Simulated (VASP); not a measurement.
# CdTe (F-43m) in VASP: vibrations by perturbation theory with LDA

Aim: the vibrations by perturbation theory of CdTe with LDA.

Everything below comes from runs of VASP 6.6.1. Logs are shortened: lines on timing, memory, paths and dates and some standing lists are left out, and cuts for length are marked.

## Step 1: The cell of the first run

Symmetry: F-43m, No. 216, cubic system. Conventional cell: a = 6.410 Å, b = 6.410 Å, c = 6.410 Å, α = 90.00°, β = 90.00°, γ = 90.00°. Within 3.7 Å of Cd (site symmetry -43m) lie 4 Te at 2.78 Å. Within 3.7 Å of Te (site symmetry -43m) lie 4 Cd at 2.78 Å.

## Step 2: Vibrations by perturbation theory, LDA

INCAR reads:

```
SYSTEM = CdTe
ALGO = Normal
EDIFF = 1E-8
ENCUT = 500
GGA_COMPAT = .False.
IBRION = 8
ISIF = 2
ISMEAR = 0
LASPH = .True.
LCHARG = .False.
LREAL = .False.
LWAVE = .False.
NELM = 120
NSW = 1
PREC = Accurate
SIGMA = 0.01
```

KPOINTS reads:

```
k-points
0
Gamma
  8 8 8
  0 0 0
```

POSCAR reads:

```
CdTe
1.0
    0.0000000000      3.2049167247      3.2049167247
    3.2049167247      0.0000000000      3.2049167247
    3.2049167247      3.2049167247      0.0000000000
Cd Te
1 1
Direct
    0.0000000000      0.0000000000      0.0000000000
    0.7500000000      0.7500000000      0.7500000000
```

Potentials or basis: VASP PAW LDA potentials, release 64 (Cd, Te).

Run with:

```
$ cat potpaw_LDA.64/Cd/POTCAR potpaw_LDA.64/Te/POTCAR > POTCAR
$ mpirun -np 1 vasp_std > vasp.out
```

OUTCAR:

```text
SYSTEM = CdTe
   EDIFF = 1E-8
   ENCUT = 500
   IBRION = 8
   ISIF = 2
   ISMEAR = 0
   LASPH = .True.
   LREAL = .False.
   NELM = 120
   NSW = 1
   PREC = Accurate

 ion  position               nearest neighbor table
   1  0.000  0.000  0.000-   2 2.78   2 2.78   2 2.78   2 2.78
   2  0.750  0.750  0.750-   1 2.78   1 2.78   1 2.78   1 2.78

  LATTYP: Found a face centered cubic cell.
 ALAT       =     6.4098334494

  Lattice vectors:

 A1 = (   0.0000000000,   3.2049167247,   3.2049167247)
 A2 = (   3.2049167247,   0.0000000000,   3.2049167247)
 A3 = (   3.2049167247,   3.2049167247,   0.0000000000)

Analysis of symmetry for initial positions (statically):
=====================================================================
 Subroutine PRICEL returns:
 Original cell was already a primitive cell.

 Routine SETGRP: Setting up the symmetry group for a
 face centered cubic supercell.

 Subroutine GETGRP returns: Found 24 space group operations
 (whereof 24 operations were pure point group operations)
 out of a pool of 48 trial point group operations.

The static configuration has the point symmetry T_d .

Analysis of symmetry for dynamics (positions and initial velocities):
=====================================================================
 Subroutine PRICEL returns:
 Original cell was already a primitive cell.

 Routine SETGRP: Setting up the symmetry group for a
 face centered cubic supercell.

 Subroutine GETGRP returns: Found 24 space group operations
 (whereof 24 operations were pure point group operations)
 out of a pool of 48 trial point group operations.

The dynamic configuration has the point symmetry T_d .

 Subroutine INISYM returns: Found 24 space group operations
 (whereof 24 operations are pure point group operations),
 and found     1 'primitive' translations

[... 546 lines left out ...]
  external PRESSURE =       2.4431907 kB  Pullay stress =       0.0000000 kB

 VOLUME and BASIS-vectors are now :
 -----------------------------------------------------------------------------
  energy-cutoff  :      500.00
  volume of cell :       65.84
      direct lattice vectors                 reciprocal lattice vectors
     0.000000000  3.204916725  3.204916725    -0.156010294  0.156010294  0.156010294
     3.204916725  0.000000000  3.204916725     0.156010294 -0.156010294  0.156010294
     3.204916725  3.204916725  0.000000000     0.156010294  0.156010294 -0.156010294

 POSITION                                       TOTAL-FORCE (eV/Angst)
 -----------------------------------------------------------------------------------
      0.00000      0.00000      0.00000        -0.000000     -0.000000     -0.000000
      4.80738      4.80738      4.80738         0.000000      0.000000      0.000000
 -----------------------------------------------------------------------------------
    total drift:                               -0.000000     -0.000000     -0.000000

  FREE ENERGIE OF THE ION-ELECTRON SYSTEM (eV)
  ---------------------------------------------------
  free  energy   TOTEN  =        -6.0508894477 eV

  energy  without entropy=       -6.0508894477  energy(sigma->0) =       -6.05088945

[... ionic steps 2 to 3 ...]

--------------------------------------- Ionic step        4  -------------------------------------------

------------------------ aborting loop because EDIFF is reached ----------------------------------------

[... ionic steps 5 to 6 ...]

--------------------------------------- Ionic step        7  -------------------------------------------

 Free energy of the ion-electron system (eV)
  ---------------------------------------------------
  ---------------------------------------------------
  free energy    TOTEN  =        -0.04960378 eV

  energy without entropy =       -0.04960378

------------------------ aborting loop because EDIFF is reached ----------------------------------------

 INTERNAL STRAIN TENSOR  FOR ION    2  DIRECTION 1   (eV/Angst):
 -----------------------------------------------------------------------------
    -0.00751  0.00000  0.00000
     0.00000  0.00633  6.32166
     0.00000  6.32166  0.00633

 INTERNAL STRAIN TENSOR FOR ION    2 for displacements in x,y,z  (eV/Angst):
          X           Y           Z          XY          YZ          ZX
  --------------------------------------------------------------------------------
  x     0.00000    -0.00000    -0.00000     0.00000     6.32166     0.00000
  y    -0.00000     0.00000    -0.00000     0.00000     0.00000     6.32166
  z    -0.00000    -0.00000     0.00000     6.32166     0.00000     0.00000

 SECOND DERIVATIVES (NOT SYMMETRIZED)
 ------------------------------------
               1X          1Y          1Z          2X          2Y          2Z
  1X    -4.923325    0.000000    0.000000    4.923325    0.000000    0.000000
  1Y     0.000000   -4.923325    0.000000    0.000000    4.923325    0.000000
  1Z     0.000000    0.000000   -4.923325    0.000000    0.000000    4.923325
  2X     4.945490    0.000000    0.000000   -4.945490    0.000000    0.000000
  2Y     0.000000    4.945490    0.000000    0.000000   -4.945490    0.000000
  2Z     0.000000    0.000000    4.945490    0.000000    0.000000   -4.945490

 Eigenvectors and eigenvalues of the dynamical matrix
 ----------------------------------------------------

   1 f  =    4.491832 THz    28.223010 2PiTHz  149.831373 cm-1    18.576714 meV
             X         Y         Z           dx          dy          dz
      0.000000  0.000000  0.000000     0.000000    0.728370    0.000000
      4.807375  4.807375  4.807375     0.000000   -0.685184    0.000000
[... 21 lines left out ...]
   6 f/i=    0.005035 THz     0.031636 2PiTHz    0.167950 cm-1     0.020823 meV
             X         Y         Z           dx          dy          dz
      0.000000  0.000000  0.000000     0.000000    0.000000   -0.685184
      4.807375  4.807375  4.807375     0.000000    0.000000   -0.728370

--------------------------------------------------------------------------------------------------------

 ELASTIC MODULI CONTR FROM IONIC RELAXATION (kBar)
 Direction    XX          YY          ZZ          XY          YZ          ZX
 --------------------------------------------------------------------------------
 XX          -0.0000      0.0000      0.0000      0.0000     -0.0000      0.0000
 YY           0.0000     -0.0000      0.0000      0.0000      0.0000     -0.0000
 ZZ           0.0000      0.0000     -0.0000     -0.0000      0.0000      0.0000
 XY           0.0000      0.0000     -0.0000   -205.1018      0.0000      0.0000
 YZ          -0.0000      0.0000      0.0000      0.0000   -205.1018      0.0000
 ZX           0.0000     -0.0000      0.0000      0.0000      0.0000   -205.1018
 --------------------------------------------------------------------------------
```

OSZICAR:

```text
N       E                     dE             d eps       ncg     rms          rms(c)
DAV:   1     0.103122069763E+03    0.10312E+03   -0.83159E+03   770   0.117E+03
DAV:   2    -0.193336707937E+01   -0.10506E+03   -0.10088E+03   844   0.281E+02
DAV:   3    -0.624845894039E+01   -0.43151E+01   -0.43055E+01   959   0.585E+01
DAV:   4    -0.629281391056E+01   -0.44355E-01   -0.44348E-01  1009   0.522E+00
[... 40 lines left out ...]
RMM:   8    -0.496038103474E-01   -0.41647E-06    0.14424E-08  4151   0.225E-04    0.620E-05
RMM:   9    -0.496037435706E-01    0.66777E-07    0.86750E-09  4189   0.520E-05    0.953E-06
RMM:  10    -0.496037755687E-01   -0.31998E-07   -0.76403E-09  4091   0.974E-06    0.498E-06
RMM:  11    -0.496037840791E-01   -0.85105E-08   -0.12103E-08  3277   0.270E-06    0.107E-06
 Linear response finished
```

Wall time 4.1 min (1 thread of Intel Xeon (Emerald Rapids), shared host); peak memory 0.36 GiB.

What came out:

```
Highest phonon frequency at Γ, LO-TO splitting left out : 150 cm⁻¹
```

Phonon frequencies in cm⁻¹ (negative: imaginary):
| q point | frequencies |
| --- | --- |
| (0.000, 0.000, 0.000) | 0 0 0 150 150 150 |

Caveat: spin-orbit coupling is left out, which moves the levels of the heavy elements.
